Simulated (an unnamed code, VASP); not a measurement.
**Two plane-wave programs on Co**

```
Co
1.0
     2.49141    0.00000    0.00000
    -1.24571    2.15763    0.00000
     0.00000    0.00000    8.09321
Co
4
Direct
  0.00000 0.00000 0.00000
  0.33333 0.66667 0.25000
  0.00000 0.00000 0.50000
  0.66667 0.33333 0.75000
```

Alike in both runs: functional PBE; k mesh 18 × 18 × 6; occupations gaussian, width 0.1 eV; collinear spin.

The unnamed code relaxed the structure, and its values are those at the end. VASP's run is a single point on that final structure, the one shown.

|  | VASP | unnamed code |
| --- | --- | --- |
| version | VASP 6.6.1 | unnamed code |
| potentials or method | VASP PAW PBE potentials, release 64 (Co) | scalar-relativistic, plane waves, PAW |
| plane-wave cutoff (eV) | 520 | 420 |
| valence electrons in the cell | 36 | 68 |

The unnamed code gave:

| Property | Result |
| --- | --- |
| gap on the k mesh at the Fermi level (eV) | none |
| pressure (GPa) | 0.0 |
| net moment per atom (μB) | 1.63 |
| size of the moment on the site where the two differ most (μB) | 1.71 |

What did VASP give for the same quantities?

gap on the k mesh at the Fermi level (eV): none; pressure (GPa): -0.7; net moment per atom (μB): 1.62; size of the moment on the site where the two differ most (μB): 1.65.

Site moments also hang on the region over which each program counts them. A gap of «none» marks a metal or a gap that the smearing closes. The functional is the same, so the differences come from potentials, cutoffs and numerics. VASP's potentials hold 36 valence electrons a cell and the unnamed code's 68, so a difference there can come from the potentials and not from the codes.

Time and hardware:

- unnamed code: 192 s of wall time on 1 thread of an Arm Neoverse V1, started by `dft run input.yaml --threads 1 --pin off --max-ram 2560MiB --backend cpu --events-out ev --progress --plain --runs-dir out`.

Each run was timed once on a shared host, so it is rough. The unnamed code's time covers its whole relaxation, of 4 steps. The unnamed code was a development build.
